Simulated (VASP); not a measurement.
A run of VASP 6.6.1 is set up as follows.

The input INCAR:

```
PREC = Accurate
ENCUT = 520
EDIFF = 1E-7
ISMEAR = -1
SIGMA = 0.05
LREAL = F
LASPH = T
NELM = 60
ALGO = Normal
ISIF = 2
LWAVE = F
LCHARG = F
NBANDS = 18
```

Contents of KPOINTS:

```
Automatic mesh
0
Gamma
  11 11 11
```

File POSCAR:

```
Be3Ru
1.0
   -1.5825543000      1.5825543000      3.7486461000
    1.5825543000     -1.5825543000      3.7486461000
    1.5825543000      1.5825543000     -3.7486461000
Be Ru
3 1
Direct
    0.7500000000      0.2184055075      0.4684055075
    0.2500000000      0.7500000000      0.5000000000
    0.5000000000      0.5000000000      0.0000000000
    0.0000000000      0.0000000000      0.0000000000
```

Potentials or basis: VASP PAW LDA potentials, release 64 (Be, Ru_pv).

Run with:

```console
$ cat potpaw_LDA.64/Be/POTCAR potpaw_LDA.64/Ru_pv/POTCAR > POTCAR
$ mpirun -np 1 vasp_std > vasp.out
```

What does it give for the largest force?

0.730 eV/Å.

Predict the pressure.

-6.5 GPa.

Forces in eV/Å, atoms in the order of the input:
```
Be   0.730  0.000 -0.026
Be  -0.389  0.000  0.007
Be  -0.033  0.000 -0.018
Ru  -0.308  0.000  0.037
```

Caveat: the cell stands under tension.

The LDA single point behind this (4 atoms in its input) needed 7.3 min of wall time on one MPI rank of virtual AMD Turin. The host was shared, so the time is rough.
